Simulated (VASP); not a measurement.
# SnSe (Pnma) in VASP: a series of runs

Aim: see how the results for SnSe move with the level of theory and the settings. Levels: RPBE+D3(BJ), PBE exchange alone, RPBE. Tasks: single point.

Program: VASP 6.6.1. These are calculated values, not measurements. Logs are shortened: lines on timing, memory, paths and dates and some standing lists are left out, and cuts for length are marked.

## 1. The cell of the first run

Symmetry: Pnma, No. 62, orthorhombic system. Conventional cell: a = 11.570 Å, b = 4.245 Å, c = 4.519 Å, α = 90.00°, β = 90.00°, γ = 90.00°. Sn (site symmetry m) has 6 Se at 2.73 to 3.55 Å and 2 Sn at 3.64 Å within 3.7 Å. Within 3.6 Å of Se (site symmetry m) lie 6 Sn at 2.73 to 3.55 Å.

## 2. Single point, RPBE+D3(BJ)

The input, INCAR:

```
ALGO = Normal
EDIFF = 1E-6
ENCUT = 520
GGA = RP
ISIF = 2
ISMEAR = -1
IVDW = 12
LASPH = True
LCHARG = False
LREAL = False
LWAVE = False
NBANDS = 50
NELM = 80
PREC = Accurate
SIGMA = 0.05
```

The input, KPOINTS:

```
k-points
0
Gamma
  3 6 6
```

The input, POSCAR:

```
SnSe
1.0
   11.5702803916      0.0000000000      0.0000000000
    0.0000000000      4.2451379020      0.0000000000
    0.0000000000      0.0000000000      4.5186909410
Sn Se
4 4
Direct
    0.8770000000      0.7500000000      0.9090000000
    0.6230000000      0.2500000000      0.4090000000
    0.3770000000      0.7500000000      0.5910000000
    0.1230000000      0.2500000000      0.0910000000
    0.6430000000      0.7500000000      0.9840000000
    0.8570000000      0.2500000000      0.4840000000
    0.1430000000      0.7500000000      0.5160000000
    0.3570000000      0.2500000000      0.0160000000
```

Potentials or basis: VASP PAW PBE potentials, release 64 (Sn_d, Se).

The run is started by

```bash
> cat potpaw_PBE.64/Sn_d/POTCAR potpaw_PBE.64/Se/POTCAR > POTCAR
> mpirun -np 1 vasp_std > vasp.out
```

OUTCAR:

```text
EDIFF = 1E-6
   ENCUT = 520
   GGA = RP
   ISIF = 2
   ISMEAR = -1
   IVDW = 12
   LASPH = True
   LREAL = False
   NELM = 80
   PREC = Accurate
 IVDW          = 12

 ion  position               nearest neighbor table
   1  0.877  0.750  0.909-   5 2.73   6 2.87   6 2.87   4 3.64   4 3.64
   2  0.623  0.250  0.409-   6 2.73   5 2.87   5 2.87   3 3.64   3 3.64
   3  0.377  0.750  0.591-   7 2.73   8 2.87   8 2.87   2 3.64   2 3.64
   4  0.123  0.250  0.091-   8 2.73   7 2.87   7 2.87   1 3.64   1 3.64
   5  0.643  0.750  0.984-   1 2.73   2 2.87   2 2.87
   6  0.857  0.250  0.484-   2 2.73   1 2.87   1 2.87
   7  0.143  0.750  0.516-   3 2.73   4 2.87   4 2.87
   8  0.357  0.250  0.016-   4 2.73   3 2.87   3 2.87

  LATTYP: Found a simple orthorhombic cell.
 ALAT       =     4.2451379020
 B/A-ratio  =     1.0644391408
 C/A-ratio  =     2.7255369928

  Lattice vectors:

 A1 = (   0.0000000000,   4.2451379020,   0.0000000000)
 A2 = (   0.0000000000,   0.0000000000,   4.5186909410)
 A3 = (  11.5702803916,   0.0000000000,   0.0000000000)

Analysis of symmetry for initial positions (statically):
=====================================================================
 Subroutine PRICEL returns:
 Original cell was already a primitive cell.

 Routine SETGRP: Setting up the symmetry group for a
 simple orthorhombic supercell.

 Subroutine GETGRP returns: Found  8 space group operations
 (whereof  2 operations were pure point group operations)
 out of a pool of  8 trial point group operations.

The static configuration has the point symmetry S_2 .
 The point group associated with its full space group is D_2h.

Analysis of symmetry for dynamics (positions and initial velocities):
=====================================================================
 Subroutine PRICEL returns:
 Original cell was already a primitive cell.

 Routine SETGRP: Setting up the symmetry group for a
 simple orthorhombic supercell.

 Subroutine GETGRP returns: Found  8 space group operations
 (whereof  2 operations were pure point group operations)
 out of a pool of  8 trial point group operations.

The dynamic configuration has the point symmetry S_2 .
 The point group associated with its full space group is D_2h.

 Subroutine INISYM returns: Found  8 space group operations
 (whereof  2 operations are pure point group operations),
 and found     1 'primitive' translations

----------------------------------------------------------------------------------------

                                     Primitive cell

  volume of cell :     221.9465

  direct lattice vectors                    reciprocal lattice vectors
    11.570280392  0.000000000  0.000000000     0.086428329  0.000000000  0.000000000
     0.000000000  4.245137902  0.000000000     0.000000000  0.235563608  0.000000000
     0.000000000  0.000000000  4.518690941     0.000000000  0.000000000  0.221303031

  length of vectors
    11.570280392  4.245137902  4.518690941     0.086428329  0.235563608  0.221303031

  position of ions in fractional coordinates (direct lattice)
     0.877000000  0.750000000  0.909000000
     0.623000000  0.250000000  0.409000000
     0.377000000  0.750000000  0.591000000
     0.123000000  0.250000000  0.091000000
     0.643000000  0.750000000  0.984000000
     0.857000000  0.250000000  0.484000000
     0.143000000  0.750000000  0.516000000
     0.357000000  0.250000000  0.016000000

  ion indices of the primitive-cell ions
   primitive index   ion index
                 1           1
                 2           2
                 3           3
                 4           4
                 5           5
                 6           6
                 7           7
                 8           8

----------------------------------------------------------------------------------------

 KPOINTS: k-points

Automatic generation of k-mesh.
 Grid dimensions read from file:
 generate k-points for:    3    6    6

 Generating k-lattice:

  Cartesian coordinates                     Fractional coordinates (reciprocal lattice)
     0.028809443  0.000000000  0.000000000     0.333333333  0.000000000  0.000000000
     0.000000000  0.039260601  0.000000000     0.000000000  0.166666667  0.000000000
     0.000000000  0.000000000  0.036883838     0.000000000  0.000000000  0.166666667

  Length of vectors
     0.028809443  0.039260601  0.036883838

  Shift w.r.t. Gamma in fractional coordinates (k-lattice)
     0.000000000  0.000000000  0.000000000

 Subroutine IBZKPT returns following result:
 ===========================================

 Found     32 irreducible k-points:

 Following reciprocal coordinates:
            Coordinates               Weight
  0.000000  0.000000  0.000000      1.000000
  0.333333  0.000000  0.000000      2.000000
  0.000000  0.166667  0.000000      2.000000
  0.333333  0.166667  0.000000      4.000000
  0.000000  0.333333  0.000000      2.000000
  0.333333  0.333333  0.000000      4.000000
[... 16 lines left out ...]
  0.000000  0.500000  0.333333      2.000000
  0.333333  0.500000  0.333333      4.000000
 [... further k-points ...]
   k-points           NKPTS =     32   k-points in BZ     NKDIM =     32   number of bands    NBANDS=     50
   number of dos      NEDOS =    301   number of ions     NIONS =      8
   total plane-waves  NPLWV = 103680
   dimension x,y,z NGX =    90 NGY =   32 NGZ =   36
   dimension x,y,z NGXF=   180 NGYF=   64 NGZF=   72
   ions per type =               4   4
   NGX,Y,Z   is equivalent  to a cutoff of  12.93, 12.53, 13.24 a.u.
   NGXF,Y,Z  is equivalent  to a cutoff of  25.86, 25.06, 26.49 a.u.
 SYSTEM =  unknown system
   PREC   = accura    normal or accurate (medium, high low for compatibility)
   ISTART =      0    job   : 0-new  1-cont  2-samecut
   ICHARG =      2    charge: 1-file 2-atom 10-const
   ISPIN  =      1    spin polarized calculation?
   LNONCOLLINEAR =      F non collinear calculations
   LSORBIT =      F    spin-orbit coupling
   LASPH  =      T    aspherical Exc in radial PAW
   ENCUT  =  520.0 eV  38.22 Ry    6.18 a.u.  21.51  7.89  8.40*2*pi/ulx,y,z
   NELM   =     80;   NELMIN=  2; NELMDL= -5     # of ELM steps
   EDIFF  = 0.1E-05   stopping-criterion for ELM
   LREAL  =      F    real-space projection
   EDIFFG = 0.1E-04   stopping-criterion for IOM
   NSW    =      0    number of steps for IOM
   IBRION =     -1    ionic relax: 0-MD 1-quasi-New 2-CG
   NFREE  =      0    steps in history (QN), initial steepest desc. (CG)
   ISIF   =      2    stress and relaxation
   ISYM   =      2    0-nonsym 1-usesym 2-fastsym
   POTIM  = 0.5000    time-step for ionic-motion
   TEBEG  =    0.0;   TEEND  =   0.0 temperature during run
   PSTRESS=    0.0 pullay stress
   NELECT =      80.0000    total number of electrons
   NUPDOWN=      -1.0000    fix difference up-down
   EMIN   =  10.00;   EMAX   =-10.00  energy-range for DOS
   EFERMI =   0.00;   METHOD = LEGACY
   ISMEAR =    -1;   SIGMA  =   0.05  broadening in eV -4-tet -1-fermi 0-gaus
   EFERMI_NEDOS =   21; number of points for ismear=-14 and -15
   IALGO  =     38    algorithm
   IMIX   =      4    mixing-type and parameters
     AMIX     =   0.40;   BMIX     =  1.00
     AMIX_MAG =   1.60;   BMIX_MAG =  1.00
  volume/ion in A,a.u.               =      27.74       187.22
  Fermi-wavevector in a.u.,A,eV,Ry     =   1.165079  2.201680 18.468673  1.357409
  Thomas-Fermi vector in A             =   2.301609
   LORBIT       =      0    0 simple, 1 ext, 2 COOP (PROOUT), +10 PAW based schemes
   GGA     = RP    functional components
   LHFCALC =     F    Hartree Fock is set to
   AEXX    =    0.0000 exact exchange contribution
   IVDW    =    12    specifies the selected vdW correction
   LEPSILON=     F    determine dielectric tensor
   LRPA    =     F    only Hartree local field effects (RPA)
 non-spin polarized calculation
  energy-cutoff  :      520.00
  volume of cell :      221.95
 maximum number of plane-waves:      6012
 NGX is ok and might be reduce to    90

 number of electron      79.9999987 magnetization

 Free energy of the ion-electron system (eV)
  ---------------------------------------------------
  ext. energy  EPLUGINS =         0.00000000
  ---------------------------------------------------
  free energy    TOTEN  =       -30.07481230 eV

  energy without entropy =      -30.07474879  energy(sigma->0) =      -30.07478054

 E-fermi :   5.4309     XC(G=0):  -9.3983

 val. band max:        5.1241235487   @ k =   0.0000   0.0000   0.3333
 cond. band min:       5.7340189769   @ k =   0.0000   0.3333   0.0000
 fundamental gap:      0.6098954282
 Fermi energy:         5.4308863268

 k-point     1 :       0.0000    0.0000    0.0000
  band No.  band energies     occupation
      1     -16.2634      2.00000
      2     -16.2607      2.00000
      3     -16.2563      2.00000
      4     -16.2561      2.00000
      5     -16.2548      2.00000
      6     -16.2505      2.00000
[... 42 lines left out ...]
     49       9.6730      0.00000
     50       9.7230      0.00000

 k-point     2 :       0.3333    0.0000    0.0000
  band No.  band energies     occupation
      1     -16.2624      2.00000
      2     -16.2609      2.00000
      3     -16.2568      2.00000
      4     -16.2565      2.00000
      5     -16.2542      2.00000
      6     -16.2526      2.00000
[... 42 lines left out ...]
     49       9.9879      0.00000
     50      10.0222      0.00000

 k-point     3 :       0.0000    0.1667    0.0000
  band No.  band energies     occupation
      1     -16.2596      2.00000
      2     -16.2580      2.00000
      3     -16.2564      2.00000
      4     -16.2538      2.00000
      5     -16.2537      2.00000
      6     -16.2534      2.00000
[... 1102 lines left out ...]
     49       9.8635      0.00000
     50       9.8635      0.00000

 k-point    24 :       0.3333    0.5000    0.3333
  band No.  band energies     occupation
      1     -16.2674      2.00000
      2     -16.2674      2.00000
      3     -16.2658      2.00000
      4     -16.2658      2.00000
      5     -16.2445      2.00000
      6     -16.2445      2.00000
[... 42 lines left out ...]
     49      10.3693      0.00000
     50      10.3701      0.00000

 [... further k-points ...]

------------------------ aborting loop because EDIFF is reached ----------------------------------------

 Edisp (eV)  -11.78193

 E8    (eV) :    -7.5437

  FORCE on cell =-STRESS in cart. coord.  units (eV):
  Direction    XX          YY          ZZ          XY          YZ          ZX
  --------------------------------------------------------------------------------------
  -------------------------------------------------------------------------------------
  Total     -11.37065   -15.06851   -15.28187     0.00000     0.00000     0.00000
  in kB     -82.08196  -108.77585  -110.31608     0.00000     0.00000     0.00000
  external pressure =     -100.39 kB  Pullay stress =        0.00 kB

 VOLUME and BASIS-vectors are now :
 -----------------------------------------------------------------------------
  energy-cutoff  :      520.00
  volume of cell :      221.95
      direct lattice vectors                 reciprocal lattice vectors
    11.570280392  0.000000000  0.000000000     0.086428329  0.000000000  0.000000000
     0.000000000  4.245137902  0.000000000     0.000000000  0.235563608  0.000000000
     0.000000000  0.000000000  4.518690941     0.000000000  0.000000000  0.221303031

 POSITION                                       TOTAL-FORCE (eV/Angst)
 -----------------------------------------------------------------------------------
     10.14714      3.18385      4.10749         0.067227      0.000000     -0.083629
      7.20828      1.06128      1.84814        -0.067227      0.000000     -0.083629
      4.36200      3.18385      2.67055         0.067227     -0.000000      0.083629
      1.42314      1.06128      0.41120        -0.067227     -0.000000      0.083629
      7.43969      3.18385      4.44639        -0.064906     -0.000000      0.060816
      9.91573      1.06128      2.18705         0.064906     -0.000000      0.060816
      1.65455      3.18385      2.33164        -0.064906     -0.000000     -0.060816
      4.13059      1.06128      0.07230         0.064906     -0.000000     -0.060816
 -----------------------------------------------------------------------------------
    total drift:                                0.000000     -0.000000      0.000000

  FREE ENERGIE OF THE ION-ELECTRON SYSTEM (eV)
  ---------------------------------------------------
  free  energy   TOTEN  =       -41.8567446954 eV

  energy  without entropy=      -41.8566811844  energy(sigma->0) =      -41.85671294
```

Run time: 8.7 min. Hardware: 1 thread of AMD EPYC 7R13, shared host; peak memory 0.49 GiB.

What came out:

```
Free energy                : -41.8567 eV
Pressure                   : -10.0 GPa
Largest force              : 0.107 eV/Å
Band gap on the k mesh     : 0.61 eV (least direct gap 0.77 eV)
Dispersion energy per atom : -1.473 eV
```

Forces on the atoms (eV/Å):
```
Sn   0.067  0.000 -0.084
Sn  -0.067  0.000 -0.084
Sn   0.067  0.000  0.084
Sn  -0.067  0.000  0.084
Se  -0.065  0.000  0.061
Se   0.065  0.000  0.061
Se  -0.065  0.000 -0.061
Se   0.065  0.000 -0.061
```

Stress tensor (GPa, compression positive):
```
 -8.21   0.00   0.00
  0.00 -10.88   0.00
  0.00   0.00 -11.03
```

Caveat: the cell stands under tension; the dispersion term is far too large for a dense solid, which distorts pressure and volume; semilocal functionals underestimate gaps, and a narrow one can read as zero; the PAW data sets were made with another functional, which shifts forces and pressure a little; spin-orbit coupling is left out, which moves the levels of the heavy elements. A k mesh can miss the band edges.

(Continued in part 2 of 2.)
